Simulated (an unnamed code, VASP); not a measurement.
# One calculation of Si, two programs

File POSCAR:

```
Si
1.0
   -1.5107099016      1.5107099016      2.2983247308
    1.5107099016     -1.5107099016      2.2983247308
    1.5107099016      1.5107099016     -2.2983247308
Si
1
Direct
    0.0000000000      0.0000000000      0.0000000000
```

INCAR.step1

```
PREC = Accurate
ENCUT = 600
ISMEAR = 0
SIGMA = 0.1
LREAL = False
LASPH = True
NELM = 80
GGA = PE
ALGO = Normal
EDIFF = 1E-4
LWAVE = True
LCHARG = False
```

Contents of INCAR.step2:

```
PREC = Accurate
ENCUT = 600
EDIFF = 1E-6
ISMEAR = 0
SIGMA = 0.1
LREAL = False
LASPH = True
NELM = 80
ALGO = Normal
ISIF = 3
LWAVE = False
LCHARG = False
METAGGA = R2SCAN
LMIXTAU = True
IBRION = 2
NSW = 90
EDIFFG = -0.04
ISTART = 1
```

KPOINTS

```
Automatic mesh
0
Gamma
  8 8 8
```

Input for the unnamed code:

```yaml
crystal:
  lattice:
    - [-1.5107099016, 1.5107099016, 2.2983247308]
    - [1.5107099016, -1.5107099016, 2.2983247308]
    - [1.5107099016, 1.5107099016, -2.2983247308]
  atoms:
    - { symbol: Si, position: [0.0, 0.0, 0.0] }
basis:
  ecutwfc: 500
kpoints:
  mp_grid: { grid: [8, 8, 8] }
hamiltonian:
  xc: r2scan
scf:
  occupations: { method: gaussian, width: 0.1 }
  lower_state_search: "off"
output:
  forces: true
  stress: true
  eigenvalues: true
relax:
  adjacent_minimum: "off"
  f_tol: 0.04
  max_steps: 70
  cell: { stress_tol: 0.4 }
```

Alike in both runs: task relaxation of cell and atoms; functional r2SCAN; k mesh 8 × 8 × 8; occupations gaussian, width 0.1 eV; no spin polarisation.

|  | VASP | unnamed code |
| --- | --- | --- |
| version | VASP 6.6.1 | unnamed code |
| potentials or method | VASP PAW PBE potentials, release 64 (Si), cutoff 600 eV | scalar-relativistic, plane waves, PAW |
| valence electrons in the cell | 4 | 4 |

```csv
,VASP,unnamed code,unnamed code less VASP
"gap on the k mesh at the Fermi level, each at its own relaxed structure (eV)",none,none,-
relaxed volume (Å³/atom),13.89,14.10,+0.211
relaxed length of the cell vector where the two differ most in proportion (Å),2.735,2.801,+0.0658
```

VASP's potentials were made for PBE, not for r2SCAN. A gap of «none» marks a metal or a gap that the smearing closes.

The k mesh is coarse, so the values compare programs but aren't converged. Noted on VASP's run: the volume moved by over 15 %.
